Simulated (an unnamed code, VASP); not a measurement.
## HfSi2 in VASP and in the unnamed code

INCAR

```
SYSTEM = HfSi2
PREC = Accurate
ENCUT = 500
EDIFF = 1E-7
ISMEAR = -1
SIGMA = 0.05
LREAL = .FALSE.
LASPH = .TRUE.
NELM = 120
ALGO = Normal
ISIF = 3
LWAVE = .FALSE.
LCHARG = .FALSE.
GGA = PS
IBRION = 2
NSW = 70
EDIFFG = -0.005
GGA_COMPAT = .FALSE.
NELMIN = 4
```

The input KPOINTS:

```
Automatic mesh
0
G
  9 9 9
  0 0 0
```

The input POSCAR:

```
HfSi2
1.0
    1.8360000000     -7.2850000000      0.0000000000
    1.8360000000      7.2850000000      0.0000000000
    0.0000000000      0.0000000000      3.6410000000
Hf Si
2 4
Direct
    0.8940000000      0.1060000000      0.2500000000
    0.1060000000      0.8940000000      0.7500000000
    0.5590000000      0.4410000000      0.2500000000
    0.4410000000      0.5590000000      0.7500000000
    0.2500000000      0.7500000000      0.2500000000
    0.7500000000      0.2500000000      0.7500000000
```

Input for the unnamed code:

```yaml
crystal:
  lattice:
    - [1.836, -7.285, 0.0]
    - [1.836, 7.285, 0.0]
    - [0.0, 0.0, 3.641]
  atoms:
    - { symbol: Hf, position: [0.894, 0.106, 0.25] }
    - { symbol: Hf, position: [0.106, 0.894, 0.75] }
    - { symbol: Si, position: [0.559, 0.441, 0.25] }
    - { symbol: Si, position: [0.441, 0.559, 0.75] }
    - { symbol: Si, position: [0.25, 0.75, 0.25] }
    - { symbol: Si, position: [0.75, 0.25, 0.75] }
kpoints:
  mp_grid: { grid: [9, 9, 9] }
scf:
  occupations: { method: fermi_dirac, width: 0.05 }
hamiltonian:
  xc: pbesol
  pseudopotentials: { kind: paw }
output:
  forces: true
  stress: true
  eigenvalues: true
  write_density: true
  write_potential: true
  elf: true
  volumetric_format: npy
relax:
  f_tol: 0.005
  max_steps: 50
  cell: {}
```

Alike in both runs: task relaxation of cell and atoms; functional PBEsol; k mesh 9 × 9 × 9; occupations fermi-dirac, width 0.05 eV; no spin polarisation.

|  | VASP | unnamed code |
| --- | --- | --- |
| version | VASP 6.6.1 | unnamed code |
| potentials or method | VASP PAW PBE potentials, release 64 (Hf_pv, Si) | PAW with the unnamed code's default frozen-core files, scalar-relativistic |
| plane-wave cutoff (eV) | 500 | 420 |
| valence electrons in the cell | 36 | 68 |

|  | VASP | unnamed code | unnamed code less VASP |
| --- | --- | --- | --- |
| relaxed volume (Å³/atom) | 15.90 | 15.87 | -0.028 |
| relaxed length of the cell vector where the two differ most in proportion (Å) | 7.404 | 7.398 | -0.0062 |

VASP's potentials were made for PBE, not for PBEsol. VASP's potentials hold 36 valence electrons a cell and the unnamed code's 68, so a difference there can come from the potentials and not from the codes.

Spin-orbit coupling is off throughout.

How long it took:

- unnamed code: 113 s of wall time on 2 threads of an Arm Neoverse V2, started by `dft run input.yaml --threads 2 --pin off --max-ram 5120MiB --backend cpu --events-out ev --progress --plain --runs-dir out`.

Each time is that of a single run on a host shared with other jobs, which can slow it. The unnamed code's time covers its whole relaxation, of 7 steps. The unnamed code was a development build. These times show the scale of the cost.
